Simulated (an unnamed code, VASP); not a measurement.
One calculation of AlGaN2, two programs

```
Al N Ga
1.0
     3.13462    0.00000    0.00000
     0.00000    6.27027    0.00000
     0.00000    0.00000    4.43289
Al N Ga
2 4 2
Direct
  0.00000 0.62218 0.99949
  0.50000 0.37782 0.49949
  0.50000 0.61832 0.75817
  0.00000 0.38168 0.25817
  0.50000 0.13100 0.74180
  0.00000 0.86900 0.24180
  0.00000 0.12779 0.00054
  0.50000 0.87221 0.50054
```

Alike in both runs: task single point; functional PBE; k mesh 8 × 4 × 6; occupations fermi-dirac, width 0.02 eV; no spin polarisation.

|  | VASP | unnamed code |
| --- | --- | --- |
| version | VASP 6.6.1 | unnamed code |
| potentials or method | VASP PAW PBE potentials, release 64 (Al, N, Ga_d) | plane waves, PAW |
| plane-wave cutoff (eV) | 600 | 420 |
| valence electrons in the cell | 52 | 52 |

|  | VASP | unnamed code | unnamed code less VASP |
| --- | --- | --- | --- |
| gap on the k mesh at the Fermi level (eV) | 2.74 | 2.73 | -0.010 |
| pressure (GPa) | 5.2 | 5.4 | +0.26 |
| rms of the force components (eV/Å) | 0.038 | 0.032 | -0.0066 |

Run times:

|  | VASP | unnamed code |
| --- | --- | --- |
| wall time | not given | 7.4 s |
| run on | 1 core | 4 threads |
| processor | virtual AMD Turin | Arm Neoverse V2 |
| launch command | `mpirun -np 1 vasp_std > vasp.out` | `dft run input.yaml --threads 4 --pin off --max-ram 6451MiB --backend cpu --events-out ev --progress --plain --runs-dir out` |

Each time is that of a single run on a host shared with other jobs, which can slow it. A run may also have computed things that aren't shown. The unnamed code was a development build. These times show the scale of the cost.
